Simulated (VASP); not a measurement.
Write the native input for VASP 6.6.1 that does the following.

- Task: single point
- Functional: PBEsol
- Potentials or basis: VASP PAW PBE potentials, release 64 (Ac, Ag, Si)
- Cutoff: 520 eV
- k mesh: 8 × 8 × 8
- Occupations: gaussian, width 0.05 eV
- Spin: no spin polarisation
- Dipole correction: no
- k mesh for the DOS: 12 × 12 × 12
- Occupations for the DOS: tetrahedron
- Further INCAR settings: ALGO = Normal; EDIFF = 1e-06

Crystal: AcSiAg.

```
Ac Ag Si
1.0
     4.42241    0.00000    0.00000
    -2.21120    3.82992    0.00000
     0.00000    0.00000    4.38353
Ac Ag Si
1 1 1
Direct
  0.00000 0.00000 0.00000
  0.66667 0.33333 0.50000
  0.33333 0.66667 0.50000
```

These files were run (other wordings do the same):

POSCAR

```
AcSiAg
1.0
    4.4224085695      0.0000000000      0.0000000000
   -2.2112042848      3.8299181671      0.0000000000
    0.0000000000      0.0000000000      4.3835313078
Ac Ag Si
1 1 1
Direct
    0.0000000000      0.0000000000      0.0000000000
    0.6666666667      0.3333333333      0.5000000000
    0.3333333333      0.6666666667      0.5000000000
```

INCAR.step1

```
SYSTEM = AcSiAg
PREC     = Accurate       ! precision mode
ENCUT    = 520            ! plane-wave cutoff, eV
EDIFF    = 1E-6           ! SCF threshold, eV
ISMEAR   = 0              ! smearing method
SIGMA    = 0.05           ! smearing width, eV
LREAL    = .False.        ! projectors in reciprocal space
LASPH    = .True.         ! aspherical terms in the spheres
NELM     = 100            ! most SCF steps
ALGO     = Normal         ! electronic algorithm
ISIF     = 2              ! what is computed and relaxed
LWAVE    = .False.        ! write WAVECAR
LCHARG   = .True.         ! write CHGCAR
LMAXMIX  = 6              ! l up to which the mixer works
GGA      = PS             ! functional
NBANDS   = 20             ! bands
```

KPOINTS.step1

```
regular mesh
0
Gamma
  8 8 8
  0 0 0
```

INCAR.step2

```
SYSTEM = AcSiAg
PREC     = Accurate       ! precision mode
ENCUT    = 520            ! plane-wave cutoff, eV
EDIFF    = 1E-6           ! SCF threshold, eV
ISMEAR   = -5             ! smearing method
SIGMA    = 0.05           ! smearing width, eV
LREAL    = .False.        ! projectors in reciprocal space
LASPH    = .True.         ! aspherical terms in the spheres
NELM     = 100            ! most SCF steps
ALGO     = Normal         ! electronic algorithm
ISIF     = 2              ! what is computed and relaxed
LWAVE    = .False.        ! write WAVECAR
LCHARG   = .False.        ! write CHGCAR
LMAXMIX  = 6              ! l up to which the mixer works
GGA      = PS             ! functional
LORBIT   = 11             ! projections on sites
NEDOS    = 2001           ! points of the DOS
ICHARG   = 11             ! starting density
```

KPOINTS.step2

```
regular mesh
0
Gamma
  12 12 12
  0 0 0
```

Potentials or basis: VASP PAW PBE potentials, release 64 (Ac, Ag, Si).

The run is started by

```bash
$ cat potpaw_PBE.64/Ac/POTCAR potpaw_PBE.64/Ag/POTCAR potpaw_PBE.64/Si/POTCAR > POTCAR
$ cp INCAR.step1 INCAR
$ cp KPOINTS.step1 KPOINTS
$ mpirun -np 1 vasp_std > vasp.out
$ cp INCAR.step2 INCAR
$ cp KPOINTS.step2 KPOINTS
$ mpirun -np 1 vasp_std > vasp.out
```

It gave:

```json
{"Valence electrons inside the program's atomic spheres": "Ac 8.31; Ag 10.02; Si 1.64"}
```

Run time: 3.4 min on 1 thread of Intel(R) Xeon(R) Platinum 8488C (Sapphire Rapids), on a shared host, peak memory 0.39 GiB.
